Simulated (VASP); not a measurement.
# Ga12O19 (a cell with a defect) in VASP: a series of runs

The runs below take Ga12O19 (a cell with a defect) through single point, with PBE, PBE0.

All numbers are computed with VASP 6.6.1; they aren't measurements. Logs are shortened: lines on timing, memory, paths and dates and some standing lists are left out, and cuts for length are marked.

### Step 1. The cell of the first run

The cell holds a defect, 31 atoms: a = 9.250 Å, b = 5.877 Å, c = 6.416 Å, α = 103.29°, β = 103.90°, γ = 90.00°.

### Step 2. Single point, PBE

INCAR reads:

```
SYSTEM = Ga12O19
PREC = Accurate
ENCUT = 520
EDIFF = 1E-6
ISMEAR = -1
SIGMA = 0.01
LREAL = Auto
LASPH = .TRUE.
NELM = 120
ALGO = Normal
ISIF = 2
LWAVE = .FALSE.
LCHARG = .TRUE.
GGA = PE
LELF = .TRUE.
LVHAR = .TRUE.
NBANDS = 156
NELECT = 272.0
GGA_COMPAT = .FALSE.
```

KPOINTS reads:

```
Automatic mesh
0
G
  1 1 1
  0 0 0
```

POSCAR reads:

```
Ga12O19
1.0
    0.0000000000      9.2496621800      0.0000000000
   -1.3977182400      0.0000000000      5.7085775500
    6.2279771500     -1.5416103600      0.0067278600
Ga O
12 19
Direct
    0.0979193922      0.7421020794      0.6902238895
    0.2259158043      0.3412566761      0.3005116486
    0.2935158205      0.1894079592      0.7852387447
    0.0354342556      0.8432099541      0.2274997000
    0.4532400451      0.6652481398      0.6940400318
    0.5533120796      0.3341734869      0.3101632089
    0.6393100933      0.2009388784      0.8354558487
    0.3609251919      0.8039619686      0.1625709734
    0.7797958377      0.6646263478      0.7234026812
    0.8938808375      0.3433774066      0.3104174627
    0.9808843362      0.2015450899      0.8053414660
    0.6985183594      0.8119491768      0.2115319537
    0.1634980683      0.7524695870      0.0332956371
    0.1776811385      0.2916284392      0.9791284139
    0.2948678353      0.4112953678      0.6244923422
    0.0673535180      0.5857264580      0.3711568778
    0.0453792730      0.1536230086      0.2229745948
    0.3048026779      0.8702337754      0.7516515408
    0.5133558743      0.7298996295      0.0265108592
    0.4935433887      0.2669554748      0.9851527051
    0.6091540884      0.4235002927      0.6500932785
    0.3987051479      0.5878377128      0.3556598619
    0.3925656698      0.1162245912      0.3073648450
    0.6154760862      0.8860227426      0.7060881957
    0.8396004808      0.7382944095      0.0612540081
    0.8312135477      0.2905988092      0.9764117802
    0.9372918435      0.4403314643      0.6441406612
    0.7246802733      0.5881212766      0.3799252596
    0.7212077845      0.1315797704      0.3024255548
    0.9308533321      0.8888434649      0.7806569623
    1.0728631759      1.0225973310      0.5621154120
```

Potentials or basis: VASP PAW PBE potentials, release 64 (Ga_d, O).

Launch:

```sh
> cat potpaw_PBE.64/Ga_d/POTCAR potpaw_PBE.64/O/POTCAR > POTCAR
> mpirun -np 1 vasp_gam > vasp.out
```

OUTCAR:

```text
SYSTEM = Ga12O19
   PREC = Accurate
   ENCUT = 520
   EDIFF = 1E-6
   ISMEAR = -1
   LREAL = Auto
   LASPH = .TRUE.
   NELM = 120
   ISIF = 2
   GGA = PE
   NELECT = 272.0

 ion  position               nearest neighbor table
   1  0.098  0.742  0.690-  30 1.92  18 1.97  16 1.99  31 1.99  13 2.12  27 2.23  11 2.91
   2  0.226  0.341  0.301-  17 1.90  14 1.95  15 1.97  23 2.03  22 2.07  16 2.11
   3  0.294  0.189  0.785-  14 1.83  15 1.84  18 1.84  20 1.97  31 2.26
   4  0.035  0.843  0.227-  17 1.83  25 1.89  13 1.91  16 1.93  31 2.11
   5  0.453  0.665  0.694-  18 1.87  24 1.96  15 1.99  19 2.02  21 2.05  22 2.05
   6  0.553  0.334  0.310-  23 1.96  29 1.96  20 1.97  21 2.06  28 2.07  22 2.09
   7  0.639  0.201  0.835-  26 1.80  20 1.83  24 1.84  21 1.94
   8  0.361  0.804  0.163-  13 1.81  19 1.83  23 1.84  22 1.95
   9  0.780  0.665  0.723-  30 1.83  24 2.00  21 2.01  27 2.04  25 2.05  28 2.08
  10  0.894  0.343  0.310-  17 1.90  29 2.01  27 2.02  26 2.03  16 2.05  28 2.18
  11  0.981  0.202  0.805-  30 1.86  14 1.89  27 1.92  26 1.97  31 2.04   1 2.91
  12  0.699  0.812  0.212-  25 1.80  19 1.83  29 1.83  28 1.87
  13  0.163  0.752  0.033-   8 1.81   4 1.91   1 2.12
  14  0.178  0.292  0.979-   3 1.83  11 1.89   2 1.95
  15  0.295  0.411  0.624-   3 1.84   2 1.97   5 1.99
  16  0.067  0.586  0.371-   4 1.93   1 1.99  10 2.05   2 2.11
  17  0.045  0.154  0.223-   4 1.83   2 1.90  10 1.90
  18  0.305  0.870  0.752-   3 1.84   5 1.87   1 1.97
  19  0.513  0.730  0.027-  12 1.83   8 1.83   5 2.02
  20  0.494  0.267  0.985-   7 1.83   3 1.97   6 1.97
  21  0.609  0.424  0.650-   7 1.94   9 2.01   5 2.05   6 2.06
  22  0.399  0.588  0.356-   8 1.95   5 2.05   2 2.07   6 2.09
  23  0.393  0.116  0.307-   8 1.84   6 1.96   2 2.03
  24  0.615  0.886  0.706-   7 1.84   5 1.96   9 2.00
  25  0.840  0.738  0.061-  12 1.80   4 1.89   9 2.05
  26  0.831  0.291  0.976-   7 1.80  11 1.97  10 2.03
  27  0.937  0.440  0.644-  11 1.92  10 2.02   9 2.04   1 2.23
  28  0.725  0.588  0.380-  12 1.87   6 2.07   9 2.08  10 2.18
  29  0.721  0.132  0.302-  12 1.83   6 1.96  10 2.01
  30  0.931  0.889  0.781-   9 1.83  11 1.86   1 1.92
  31  0.073  0.023  0.562-   1 1.99  11 2.04   4 2.11   3 2.26

  LATTYP: Found a triclinic cell.
 ALAT       =     5.8771994966
 B/A-ratio  =     1.6412011407
 C/A-ratio  =     2.7541529852
 COS(alpha) =     0.0064926560
 COS(beta)  =     0.5439765005
 COS(gamma) =     0.7621873503

  Lattice vectors:

 A1 = (   1.3977182400,   0.0000000000,  -5.7085775500)
 A2 = (   7.6256953900,  -1.5416103600,  -5.7018496900)
 A3 = (  -9.6605178200,  -6.1664414600, -11.4306108200)

Analysis of symmetry for initial positions (statically):
=====================================================================
 Subroutine PRICEL returns:
 Original cell was already a primitive cell.

 Routine SETGRP: Setting up the symmetry group for a
 triclinic supercell.

 Subroutine GETGRP returns: Found  1 space group operations
 (whereof  1 operations were pure point group operations)
 out of a pool of  2 trial point group operations.

The static configuration has the point symmetry C_1 .

Analysis of symmetry for dynamics (positions and initial velocities):
=====================================================================
 Subroutine PRICEL returns:
 Original cell was already a primitive cell.

 Routine SETGRP: Setting up the symmetry group for a
 triclinic supercell.

 Subroutine GETGRP returns: Found  1 space group operations
 (whereof  1 operations were pure point group operations)
 out of a pool of  2 trial point group operations.

The dynamic configuration has the point symmetry C_1 .

 Subroutine INISYM returns: Found  1 space group operations
 (whereof  1 operations are pure point group operations),
 and found     1 'primitive' translations

----------------------------------------------------------------------------------------

                                     Primitive cell

  volume of cell :     328.9392

  direct lattice vectors                    reciprocal lattice vectors
     0.000000000  9.249662180  0.000000000     0.026753887  0.108112056  0.006550563
    -1.397718240  0.000000000  5.708577550    -0.000189185  0.000000000  0.175128666
     6.227977150 -1.541610360  0.006727860     0.160523321  0.000000000  0.039303377

  length of vectors
     9.249662180  5.877199497  6.415941641     0.111565663  0.175128768  0.165264914

  position of ions in fractional coordinates (direct lattice)
     0.097919392  0.742102079  0.690223889
     0.225915804  0.341256676  0.300511649
     0.293515820  0.189407959  0.785238745
     0.035434256  0.843209954  0.227499700
     0.453240045  0.665248140  0.694040032
     0.553312080  0.334173487  0.310163209
[... 23 lines left out ...]
     0.930853332  0.888843465  0.780656962
     0.072863176  0.022597331  0.562115412

  ion indices of the primitive-cell ions
   primitive index   ion index
                 1           1
                 2           2
                 3           3
                 4           4
                 5           5
                 6           6
[... 23 lines left out ...]
                30          30
                31          31

----------------------------------------------------------------------------------------

 KPOINTS: Automatic mesh

Automatic generation of k-mesh.
 Grid dimensions read from file:
 generate k-points for:    1    1    1

 Generating k-lattice:

  Cartesian coordinates                     Fractional coordinates (reciprocal lattice)
     0.026753887  0.108112056  0.006550563     1.000000000  0.000000000  0.000000000
    -0.000189185  0.000000000  0.175128666     0.000000000  1.000000000  0.000000000
     0.160523321  0.000000000  0.039303377     0.000000000 -0.000000000  1.000000000

  Length of vectors
     0.111565663  0.175128768  0.165264914

  Shift w.r.t. Gamma in fractional coordinates (k-lattice)
     0.000000000  0.000000000  0.000000000

 Subroutine IBZKPT returns following result:
 ===========================================

 Found      1 irreducible k-points:

 Following reciprocal coordinates:
            Coordinates               Weight
  0.000000  0.000000  0.000000      1.000000
   k-points           NKPTS =      1   k-points in BZ     NKDIM =      1   number of bands    NBANDS=    156
   number of dos      NEDOS =    301   number of ions     NIONS =     31
   total plane-waves  NPLWV = 161280
   dimension x,y,z NGX =    70 NGY =   48 NGZ =   48
   dimension x,y,z NGXF=   140 NGYF=   96 NGZF=   96
   ions per type =              12  19
   NGX,Y,Z   is equivalent  to a cutoff of  12.58, 13.58, 12.44 a.u.
   NGXF,Y,Z  is equivalent  to a cutoff of  25.16, 27.16, 24.87 a.u.
 SYSTEM =  Ga12O19
   PREC   = accura    normal or accurate (medium, high low for compatibility)
   ISTART =      0    job   : 0-new  1-cont  2-samecut
   ICHARG =      2    charge: 1-file 2-atom 10-const
   ISPIN  =      1    spin polarized calculation?
   LNONCOLLINEAR =      F non collinear calculations
   LSORBIT =      F    spin-orbit coupling
   LASPH  =      T    aspherical Exc in radial PAW
   ENCUT  =  520.0 eV  38.22 Ry    6.18 a.u.  17.20 10.93 11.93*2*pi/ulx,y,z
   NELM   =    120;   NELMIN=  2; NELMDL= -5     # of ELM steps
   EDIFF  = 0.1E-05   stopping-criterion for ELM
   LREAL  =      T    real-space projection
   EDIFFG = 0.1E-04   stopping-criterion for IOM
   NSW    =      0    number of steps for IOM
   IBRION =     -1    ionic relax: 0-MD 1-quasi-New 2-CG
   NFREE  =      0    steps in history (QN), initial steepest desc. (CG)
   ISIF   =      2    stress and relaxation
   ISYM   =      2    0-nonsym 1-usesym 2-fastsym
   POTIM  = 0.5000    time-step for ionic-motion
   TEBEG  =    0.0;   TEEND  =   0.0 temperature during run
   PSTRESS=    0.0 pullay stress
   NELECT =     272.0000    total number of electrons
   NUPDOWN=      -1.0000    fix difference up-down
   EMIN   =  10.00;   EMAX   =-10.00  energy-range for DOS
   EFERMI =   0.00;   METHOD = LEGACY
   ISMEAR =    -1;   SIGMA  =   0.01  broadening in eV -4-tet -1-fermi 0-gaus
   EFERMI_NEDOS =   21; number of points for ismear=-14 and -15
   IALGO  =     38    algorithm
   IMIX   =      4    mixing-type and parameters
     AMIX     =   0.40;   BMIX     =  1.00
     AMIX_MAG =   1.60;   BMIX_MAG =  1.00
  volume/ion in A,a.u.               =      10.61        71.61
  Fermi-wavevector in a.u.,A,eV,Ry     =   1.536594  2.903742 32.125021  2.361122
  Thomas-Fermi vector in A             =   2.643221
   LORBIT       =      0    0 simple, 1 ext, 2 COOP (PROOUT), +10 PAW based schemes
   GGA     = PE    functional components
   LHFCALC =     F    Hartree Fock is set to
   AEXX    =    0.0000 exact exchange contribution
   IVDW    =     0    specifies the selected vdW correction
   LEPSILON=     F    determine dielectric tensor
   LRPA    =     F    only Hartree local field effects (RPA)
 non-spin polarized calculation
  energy-cutoff  :      520.00
  volume of cell :      328.94
 maximum number of plane-waves:      4413
 NGX is ok and might be reduce to    70

 number of electron     272.0000005 magnetization

 Free energy of the ion-electron system (eV)
  ---------------------------------------------------
  ext. energy  EPLUGINS =         0.00000000
  ---------------------------------------------------
  free energy    TOTEN  =      -167.59997701 eV

  energy without entropy =     -167.59997701  energy(sigma->0) =     -167.59997701

 E-fermi :   4.9743     XC(G=0): -11.5583

 val. band max:        4.7246673297   @ k =   0.0000   0.0000   0.0000
 cond. band min:       5.8928446449   @ k =   0.0000   0.0000   0.0000
 fundamental gap:      1.1681773153
 Fermi energy:         4.9742816562

 k-point     1 :       0.0000    0.0000    0.0000
  band No.  band energies     occupation
      1     -15.1357      2.00000
      2     -14.4393      2.00000
      3     -14.3411      2.00000
      4     -14.0749      2.00000
      5     -13.9772      2.00000
      6     -13.7783      2.00000
[... 140 lines left out ...]
    147      10.9912      0.00000
    148      11.1593      0.00000
 [bands above 148 left out]

------------------------ aborting loop because EDIFF is reached ----------------------------------------

  FORCE on cell =-STRESS in cart. coord.  units (eV):
  Direction    XX          YY          ZZ          XY          YZ          ZX
  --------------------------------------------------------------------------------------
  -------------------------------------------------------------------------------------
  Total       27.3953317     36.4232726     44.3378251     -3.8260145     -2.9122459    -11.8867906
  in kB      133.4355359    177.4082877    215.9580147    -18.6355216    -14.1847921    -57.8974656
  external PRESSURE =     175.6006128 kB  Pullay stress =       0.0000000 kB

 VOLUME and BASIS-vectors are now :
 -----------------------------------------------------------------------------
  energy-cutoff  :      520.00
  volume of cell :      328.94
      direct lattice vectors                 reciprocal lattice vectors
     0.000000000  9.249662180  0.000000000     0.026753887  0.108112056  0.006550563
    -1.397718240  0.000000000  5.708577550    -0.000189185  0.000000000  0.175128666
     6.227977150 -1.541610360  0.006727860     0.160523321  0.000000000  0.039303377

 POSITION                                       TOTAL-FORCE (eV/Angst)
 -----------------------------------------------------------------------------------
      3.26145     -0.15834      4.24099         0.130657      0.051623     -0.034477
      1.39460      1.62637      1.95011        -0.005325     -0.051347     -0.023156
      4.62571      1.50439      1.08653        -0.122020     -0.131291     -0.110266
      0.23829     -0.02296      4.81506         0.112118      0.037481      0.088783
      3.39264      3.12238      3.80229        -0.002781      0.028836     -0.059092
      1.46461      4.63980      1.90974        -0.066237     -0.037494     -0.057674
[... 23 lines left out ...]
      3.61956      7.40661      5.07928        -0.259145     -0.103201      0.049960
      3.46926     -0.19260      0.13278         0.176846      0.566828      0.290203
 -----------------------------------------------------------------------------------
    total drift:                               -0.000839      0.008486     -0.003665

  FREE ENERGIE OF THE ION-ELECTRON SYSTEM (eV)
  ---------------------------------------------------
  free  energy   TOTEN  =      -167.5999770068 eV

  energy  without entropy=     -167.5999770068  energy(sigma->0) =     -167.59997701
```

Run time: 2.4 min. Hardware: 1 thread of Intel Xeon 8481C, shared host; peak memory 0.37 GiB.

What came out:

- Free energy: -167.6000 eV
- Largest force: 0.661 eV/Å

Forces in eV/Å, atoms in the order of the input:
```
Ga   0.131  0.052 -0.034
Ga  -0.005 -0.051 -0.023
Ga  -0.122 -0.131 -0.110
Ga   0.112  0.037  0.089
Ga  -0.003  0.029 -0.059
Ga  -0.066 -0.037 -0.058
Ga  -0.034 -0.047 -0.057
Ga  -0.085 -0.004 -0.039
Ga   0.029  0.008 -0.035
Ga  -0.048 -0.109  0.107
Ga   0.080 -0.010  0.077
Ga  -0.030  0.004 -0.027
O   -0.045 -0.066  0.055
O    0.072  0.024  0.093
O   -0.012 -0.020 -0.030
O    0.043 -0.040  0.054
O   -0.141 -0.133  0.045
O    0.237  0.085 -0.092
O    0.030  0.039 -0.098
O   -0.037 -0.060 -0.067
O   -0.032 -0.021 -0.041
O   -0.037 -0.010  0.001
O    0.031 -0.032 -0.062
O   -0.021  0.005 -0.040
O    0.019  0.081  0.072
O   -0.044 -0.088  0.075
O    0.025 -0.010 -0.005
O   -0.032  0.058 -0.072
O    0.070 -0.016 -0.055
O   -0.259 -0.103  0.050
O    0.177  0.567  0.290
```

Caveat: the k points lie up to 1.10 Å⁻¹ apart, too coarse for converged energies, forces and pressures; the cell carries a net charge on a neutralising background, which shifts energy and pressure; the cell is charged against a uniform background, so pressure and absolute levels hang on convention.

(Continued in part 2 of 3.)
